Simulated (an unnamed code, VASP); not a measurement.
# K3Ge: VASP beside the unnamed code

```
Ge K
1.0
     0.00000    4.31101    4.31101
     4.31101    0.00000    4.31101
     4.31101    4.31101    0.00000
Ge K
1 3
Direct
  0.00000 0.00000 0.00000
  0.50000 0.50000 0.50000
  0.75000 0.75000 0.75000
  0.25000 0.25000 0.25000
```

Alike in both runs: task relaxation of cell and atoms; functional PBEsol; k mesh 6 × 6 × 6; occupations fermi-dirac, width 0.05 eV; no spin polarisation.

```csv
,VASP,unnamed code
version,VASP 6.6.1,unnamed code
potentials or method,"VASP PAW PBE potentials, release 64 (Ge_d, K_sv)",unnamed-code PAW
plane-wave cutoff (eV),600,420
valence electrons in the cell,41,41
```

```tsv
	VASP	unnamed code	unnamed code less VASP
gap on the k mesh at the Fermi level, each at its own relaxed structure (eV)	none	none	-
relaxed volume (Å³/atom)	37.57	37.52	-0.059
relaxed length of the cell vector where the two differ most in proportion (Å)	5.968	5.965	-0.0031
```

VASP's potentials were made for PBE, not for PBEsol. A gap of «none» marks a metal or a gap that the smearing closes.

Noted on the unnamed code's run: the plane-wave basis is chosen anew once the cell has moved, so the energies of steps on either side of that aren't comparable.

Time and hardware:

|  | VASP | unnamed code |
| --- | --- | --- |
| wall time | not given | 9.7 s |
| run on | 1 core | 2 threads |
| processor | Intel Xeon Platinum 8175M (Skylake/Cascade Lake) | Arm Neoverse V1 |
| launch command | `mpirun -np 1 vasp_std > vasp.out` | `dft run input.yaml --threads 2 --pin off --max-ram 5632MiB --backend cpu --events-out ev --progress --plain --runs-dir out` |

Each run was timed once on a host shared with other jobs, which can slow it. The unnamed code's time covers its whole relaxation, of 5 steps. The unnamed code was a development build.
